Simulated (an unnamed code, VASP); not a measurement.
# BaH2 in VASP and in the unnamed code

```xyz
6
Lattice="4.3846 0.0000 0.0000 -2.1923 3.7972 0.0000 0.0000 0.0000 5.7962" Properties=species:S:1:pos:R:3 pbc="T T T"
Ba    2.1923    1.2657    4.3471
Ba    0.0000    2.5315    1.4490
H     0.0000    2.5315    4.3471
H     2.1923    1.2657    1.4490
H     0.0000    0.0000    2.8981
H     0.0000    0.0000    0.0000
```

Alike in both runs: task single point; functional PBEsol; k mesh 6 × 6 × 6; occupations gaussian, width 0.02 eV; no spin polarisation.

```csv
,VASP,unnamed code
version,VASP 6.6.1,unnamed code
potentials or method,"VASP PAW PBE potentials, release 64 (Ba_sv, H)","scalar-relativistic, plane waves, PAW"
plane-wave cutoff (eV),520,420
valence electrons in the cell,24,24
```

The unnamed code gave:

* gap on the k mesh at the Fermi level (eV): 1.69
* least direct gap on the mesh (eV): 2.62
* pressure (GPa): 0.0

Question: Which values does VASP return?

Answer: gap on the k mesh at the Fermi level (eV): 1.53; least direct gap on the mesh (eV): 2.44; pressure (GPa): 0.8.

VASP's potentials were made for PBE, not for PBEsol.

Neither program's run includes spin-orbit coupling.

Time and hardware:

- unnamed code: 20 s of wall time on 2 threads of an Arm Neoverse V1, started by `dft run input.yaml --threads 2 --pin off --max-ram 5120MiB --backend cpu --events-out ev --progress --plain --runs-dir out`.

Each run was timed once on a host shared with other jobs, which can slow it. A time includes anything else that the run computed. The unnamed code was a development build. These times show the scale of the cost.
